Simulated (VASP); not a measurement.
# NaAlGa (P4/nmm) in VASP: single point with r2SCAN

Aim: the single point of NaAlGa with r2SCAN.

Program: VASP 6.6.1. These are calculated values, not measurements. Logs are shortened: lines on timing, memory, paths and dates and some standing lists are left out, and cuts for length are marked.

### Step 1. The cell of the first run

It takes space group P4/nmm (No. 129, tetragonal). Conventional cell: a = 4.191 Å, b = 4.191 Å, c = 7.479 Å, α = 90.00°, β = 90.00°, γ = 90.00°. Al (site symmetry -4m2) has 4 Ga at 2.68 Å and 4 Al at 2.96 Å and 4 Na at 3.52 Å within 3.6 Å. Ga (site symmetry 4mm) has 4 Al at 2.68 Å and 5 Na at 2.98 to 3.18 Å within 3.5 Å. Na (site symmetry 4mm) has 5 Ga at 2.98 to 3.18 Å and 4 Na at 3.48 Å and 4 Al at 3.52 Å within 3.9 Å.

### Step 2. Single point, r2SCAN

File POSCAR:

```
NaAlGa
1.0
    4.1912240000      0.0000000000      0.0000000000
    0.0000000000      4.1912240000      0.0000000000
    0.0000000000      0.0000000000      7.4793330000
Al Ga Na
2 2 2
Direct
    0.7500000000      0.2500000000      0.0000000000
    0.2500000000      0.7500000000      0.0000000000
    0.2500000000      0.2500000000      0.2230000000
    0.7500000000      0.7500000000      0.7770000000
    0.2500000000      0.2500000000      0.6220000000
    0.7500000000      0.7500000000      0.3780000000
```

File INCAR.step1:

```
ALGO = Normal ; EDIFF = 1E-5
ENCUT = 550 ; GGA = PE
GGA_COMPAT = F ; ISMEAR = -1
LASPH = T ; LCHARG = F
LREAL = F ; LWAVE = T
NBANDS = 32 ; NELM = 120
PREC = Accurate ; SIGMA = 0.0317
```

File INCAR.step2:

```
ALGO = Normal ; EDIFF = 1E-6
ENCUT = 550 ; GGA_COMPAT = F
ISIF = 2 ; ISMEAR = -1
ISTART = 1 ; LASPH = T
LCHARG = T ; LELF = T
LMIXTAU = T ; LREAL = F
LVHAR = T ; LWAVE = F
METAGGA = R2SCAN ; NBANDS = 32
NELM = 120 ; PREC = Accurate
SIGMA = 0.0317
```

File KPOINTS:

```
k-points
0
Gamma
  6 6 4
```

Potentials or basis: VASP PAW PBE potentials, release 64 (Al, Ga_d, Na_pv).

Command:

```
$ cat potpaw_PBE.64/Al/POTCAR potpaw_PBE.64/Ga_d/POTCAR potpaw_PBE.64/Na_pv/POTCAR > POTCAR
$ cp INCAR.step1 INCAR
$ mpirun -np 1 vasp_std > vasp.out
$ cp INCAR.step2 INCAR
$ mpirun -np 1 vasp_std > vasp.out
```

OUTCAR:

```text
EDIFF = 1E-6
   ENCUT = 550
   ISIF = 2
   ISMEAR = -1
   ISTART = 1
   LASPH = T
   LREAL = F
   METAGGA = R2SCAN
   NELM = 120
   PREC = Accurate

 ion  position               nearest neighbor table
   1  0.750  0.250  0.000-   3 2.68   4 2.68   4 2.68   3 2.68   2 2.96   2 2.96   2 2.96   2 2.96

   2  0.250  0.750  0.000-   3 2.68   4 2.68   3 2.68   4 2.68   1 2.96   1 2.96   1 2.96   1 2.96

   3  0.250  0.250  0.223-   1 2.68   2 2.68   2 2.68   1 2.68
   4  0.750  0.750  0.777-   1 2.68   2 2.68   1 2.68   2 2.68
   5  0.250  0.250  0.622-
   6  0.750  0.750  0.378-

  LATTYP: Found a simple tetragonal cell.
 ALAT       =     4.1912240000
 C/A-ratio  =     1.7845223734

  Lattice vectors:

 A1 = (   4.1912240000,   0.0000000000,   0.0000000000)
 A2 = (   0.0000000000,   4.1912240000,   0.0000000000)
 A3 = (   0.0000000000,   0.0000000000,   7.4793330000)

Analysis of symmetry for initial positions (statically):
=====================================================================
 Subroutine PRICEL returns:
 Original cell was already a primitive cell.

 Routine SETGRP: Setting up the symmetry group for a
 simple tetragonal supercell.

 Subroutine GETGRP returns: Found 16 space group operations
 (whereof  4 operations were pure point group operations)
 out of a pool of 16 trial point group operations.

The static configuration has the point symmetry C_2h.
 The point group associated with its full space group is D_4h.

Analysis of symmetry for dynamics (positions and initial velocities):
=====================================================================
 Subroutine PRICEL returns:
 Original cell was already a primitive cell.

 Routine SETGRP: Setting up the symmetry group for a
 simple tetragonal supercell.

 Subroutine GETGRP returns: Found 16 space group operations
 (whereof  4 operations were pure point group operations)
 out of a pool of 16 trial point group operations.

The dynamic configuration has the point symmetry C_2h.
 The point group associated with its full space group is D_4h.

 Subroutine INISYM returns: Found 16 space group operations
 (whereof  4 operations are pure point group operations),
 and found     1 'primitive' translations

----------------------------------------------------------------------------------------

                                     Primitive cell

  volume of cell :     131.3846

  direct lattice vectors                    reciprocal lattice vectors
     4.191224000  0.000000000  0.000000000     0.238593785  0.000000000  0.000000000
     0.000000000  4.191224000  0.000000000     0.000000000  0.238593785  0.000000000
     0.000000000  0.000000000  7.479333000     0.000000000  0.000000000  0.133701762

  length of vectors
     4.191224000  4.191224000  7.479333000     0.238593785  0.238593785  0.133701762

  position of ions in fractional coordinates (direct lattice)
     0.750000000  0.250000000  0.000000000
     0.250000000  0.750000000  0.000000000
     0.250000000  0.250000000  0.223000000
     0.750000000  0.750000000  0.777000000
     0.250000000  0.250000000  0.622000000
     0.750000000  0.750000000  0.378000000

  ion indices of the primitive-cell ions
   primitive index   ion index
                 1           1
                 2           2
                 3           3
                 4           4
                 5           5
                 6           6

----------------------------------------------------------------------------------------

 KPOINTS: k-points

Automatic generation of k-mesh.
 Grid dimensions read from file:
 generate k-points for:    6    6    4

 Generating k-lattice:

  Cartesian coordinates                     Fractional coordinates (reciprocal lattice)
     0.039765631  0.000000000  0.000000000     0.166666667  0.000000000  0.000000000
     0.000000000  0.039765631  0.000000000     0.000000000  0.166666667  0.000000000
     0.000000000  0.000000000  0.033425440     0.000000000  0.000000000  0.250000000

  Length of vectors
     0.039765631  0.039765631  0.033425440

  Shift w.r.t. Gamma in fractional coordinates (k-lattice)
     0.000000000  0.000000000  0.000000000

 Subroutine IBZKPT returns following result:
 ===========================================

 Found     30 irreducible k-points:

 Following reciprocal coordinates:
            Coordinates               Weight
  0.000000  0.000000  0.000000      1.000000
  0.166667  0.000000  0.000000      4.000000
  0.333333  0.000000  0.000000      4.000000
  0.500000  0.000000  0.000000      2.000000
  0.166667  0.166667  0.000000      4.000000
  0.333333  0.166667  0.000000      8.000000
[... 16 lines left out ...]
  0.333333  0.000000  0.500000      4.000000
  0.500000  0.000000  0.500000      2.000000
 [... further k-points ...]
   k-points           NKPTS =     30   k-points in BZ     NKDIM =     30   number of bands    NBANDS=     32
   number of dos      NEDOS =    301   number of ions     NIONS =      6
   total plane-waves  NPLWV =  61440
   dimension x,y,z NGX =    32 NGY =   32 NGZ =   60
   dimension x,y,z NGXF=    64 NGYF=   64 NGZF=  120
   ions per type =               2   2   2
   NGX,Y,Z   is equivalent  to a cutoff of  12.69, 12.69, 13.34 a.u.
   NGXF,Y,Z  is equivalent  to a cutoff of  25.39, 25.39, 26.67 a.u.
 SYSTEM =  unknown system
   PREC   = accura    normal or accurate (medium, high low for compatibility)
   ISTART =      1    job   : 0-new  1-cont  2-samecut
   ICHARG =      0    charge: 1-file 2-atom 10-const
   ISPIN  =      1    spin polarized calculation?
   LNONCOLLINEAR =      F non collinear calculations
   LSORBIT =      F    spin-orbit coupling
   LASPH  =      T    aspherical Exc in radial PAW
   ENCUT  =  550.0 eV  40.42 Ry    6.36 a.u.   8.01  8.01 14.30*2*pi/ulx,y,z
   NELM   =    120;   NELMIN=  2; NELMDL=  0     # of ELM steps
   EDIFF  = 0.1E-05   stopping-criterion for ELM
   LREAL  =      F    real-space projection
   EDIFFG = 0.1E-04   stopping-criterion for IOM
   NSW    =      0    number of steps for IOM
   IBRION =     -1    ionic relax: 0-MD 1-quasi-New 2-CG
   NFREE  =      0    steps in history (QN), initial steepest desc. (CG)
   ISIF   =      2    stress and relaxation
   ISYM   =      2    0-nonsym 1-usesym 2-fastsym
   POTIM  = 0.5000    time-step for ionic-motion
   TEBEG  =    0.0;   TEEND  =   0.0 temperature during run
   PSTRESS=    0.0 pullay stress
   NELECT =      46.0000    total number of electrons
   NUPDOWN=      -1.0000    fix difference up-down
   EMIN   =  10.00;   EMAX   =-10.00  energy-range for DOS
   EFERMI =   0.00;   METHOD = LEGACY
   ISMEAR =    -1;   SIGMA  =   0.03  broadening in eV -4-tet -1-fermi 0-gaus
   EFERMI_NEDOS =   21; number of points for ismear=-14 and -15
   IALGO  =     38    algorithm
   IMIX   =      4    mixing-type and parameters
     AMIX     =   0.40;   BMIX     =  1.00
     AMIX_MAG =   1.60;   BMIX_MAG =  1.00
  volume/ion in A,a.u.               =      21.90       147.77
  Fermi-wavevector in a.u.,A,eV,Ry     =   1.153841  2.180443 18.114098  1.331349
  Thomas-Fermi vector in A             =   2.290482
   LORBIT       =      0    0 simple, 1 ext, 2 COOP (PROOUT), +10 PAW based schemes
   METAGGA = R2SCAN    functional components
   LHFCALC =     F    Hartree Fock is set to
   AEXX    =    0.0000 exact exchange contribution
   IVDW    =     0    specifies the selected vdW correction
   LEPSILON=     F    determine dielectric tensor
   LRPA    =     F    only Hartree local field effects (RPA)
 non-spin polarized calculation
  energy-cutoff  :      550.00
  volume of cell :      131.38
 maximum number of plane-waves:      3896
   NGX = 17   NGY = 17   NGZ = 29

 number of electron      46.0000004 magnetization

 Free energy of the ion-electron system (eV)
  ---------------------------------------------------
  ext. energy  EPLUGINS =         0.00000000
  ---------------------------------------------------
  free energy    TOTEN  =       -44.01500649 eV

  energy without entropy =      -44.00435493  energy(sigma->0) =      -44.00968071

 E-fermi :   3.4138     XC(G=0):  -9.6126

 val. band max:        3.4131447499   @ k =   0.3333   0.3333   0.5000
 cond. band min:       3.4668454448   @ k =   0.3333   0.1667   0.0000
 fundamental gap:      0.0537006948
 Fermi energy:         3.4137670273

 k-point     1 :       0.0000    0.0000    0.0000
  band No.  band energies     occupation
      1     -21.8061      2.00000
      2     -21.8061      2.00000
      3     -21.7946      2.00000
      4     -21.7841      2.00000
      5     -21.7841      2.00000
      6     -21.7809      2.00000
[... 24 lines left out ...]
     31       9.2631      0.00000
     32       9.8248      0.00000

 k-point     2 :       0.1667    0.0000    0.0000
  band No.  band energies     occupation
      1     -21.8080      2.00000
      2     -21.8045      2.00000
      3     -21.7977      2.00000
      4     -21.7854      2.00000
      5     -21.7829      2.00000
      6     -21.7798      2.00000
[... 24 lines left out ...]
     31       8.8609      0.00000
     32      10.2058      0.00000

 k-point     3 :       0.3333    0.0000    0.0000
  band No.  band energies     occupation
      1     -21.8106      2.00000
      2     -21.8042      2.00000
      3     -21.8002      2.00000
      4     -21.7892      2.00000
      5     -21.7806      2.00000
      6     -21.7784      2.00000
[... 24 lines left out ...]
     31       9.6601      0.00000
     32       9.7360      0.00000

 k-point     4 :       0.5000    0.0000    0.0000
  band No.  band energies     occupation
      1     -21.8095      2.00000
      2     -21.8095      2.00000
      3     -21.7945      2.00000
      4     -21.7945      2.00000
      5     -21.7788      2.00000
      6     -21.7788      2.00000
[... 654 lines left out ...]
     31       9.6169      0.00000
     32       9.9281      0.00000

 k-point    23 :       0.3333    0.0000    0.5000
  band No.  band energies     occupation
      1     -21.8106      2.00000
      2     -21.8043      2.00000
      3     -21.8002      2.00000
      4     -21.7892      2.00000
      5     -21.7806      2.00000
      6     -21.7785      2.00000
[... 24 lines left out ...]
     31       9.4878      0.00000
     32       9.7541      0.00000

 k-point    24 :       0.5000    0.0000    0.5000
  band No.  band energies     occupation
      1     -21.8096      2.00000
      2     -21.8096      2.00000
      3     -21.7945      2.00000
      4     -21.7945      2.00000
      5     -21.7787      2.00000
      6     -21.7787      2.00000
[... 24 lines left out ...]
     31      10.2039      0.00000
     32      10.2039      0.00000

 [... further k-points ...]

------------------------ aborting loop because EDIFF is reached ----------------------------------------

  FORCE on cell =-STRESS in cart. coord.  units (eV):
  Direction    XX          YY          ZZ          XY          YZ          ZX
  --------------------------------------------------------------------------------------
  -------------------------------------------------------------------------------------
  Total       -1.6025261     -1.6025261      0.3353185      0.0000000     -0.0000000     -0.0000000
  in kB      -19.5420931    -19.5420931      4.0890600      0.0000000     -0.0000000     -0.0000000
  external PRESSURE =     -11.6650420 kB  Pullay stress =       0.0000000 kB

 VOLUME and BASIS-vectors are now :
 -----------------------------------------------------------------------------
  energy-cutoff  :      550.00
  volume of cell :      131.38
      direct lattice vectors                 reciprocal lattice vectors
     4.191224000  0.000000000  0.000000000     0.238593785  0.000000000  0.000000000
     0.000000000  4.191224000  0.000000000     0.000000000  0.238593785  0.000000000
     0.000000000  0.000000000  7.479333000     0.000000000  0.000000000  0.133701762

 POSITION                                       TOTAL-FORCE (eV/Angst)
 -----------------------------------------------------------------------------------
      3.14342      1.04781      0.00000         0.000000      0.000000      0.000000
      1.04781      3.14342      0.00000         0.000000      0.000000      0.000000
      1.04781      1.04781      1.66789         0.000000     -0.000000     -0.173198
      3.14342      3.14342      5.81144        -0.000000      0.000000      0.173198
      1.04781      1.04781      4.65215        -0.000000      0.000000      0.373659
      3.14342      3.14342      2.82719        -0.000000      0.000000     -0.373659
 -----------------------------------------------------------------------------------
    total drift:                                0.000000     -0.000000      0.000000

  FREE ENERGIE OF THE ION-ELECTRON SYSTEM (eV)
  ---------------------------------------------------
  free  energy   TOTEN  =       -44.0150064874 eV

  energy  without entropy=      -44.0043549298  energy(sigma->0) =      -44.00968071
```

It took 4.8 min on 1 thread of Intel Xeon (Emerald Rapids), shared host; peak memory 0.33 GiB.

Results:

```
Free energy            : -44.0150 eV
Pressure               : -1.2 GPa
Largest force          : 0.374 eV/Å
Band gap on the k mesh : zero (bands 23 and 24 overlap by 2.44 eV)
```

Forces on the atoms (eV/Å):
```
Al   0.000  0.000  0.000
Al   0.000  0.000  0.000
Ga   0.000  0.000 -0.173
Ga   0.000  0.000  0.173
Na   0.000  0.000  0.374
Na   0.000  0.000 -0.374
```

Stress tensor (GPa, compression positive):
```
-1.95  0.00  0.00
 0.00 -1.95  0.00
 0.00  0.00  0.41
```

Caveat: the PAW data sets were made with another functional, which shifts forces and pressure a little.

The gap in the log of VASP goes by the Fermi energy; the results here count the filled bands.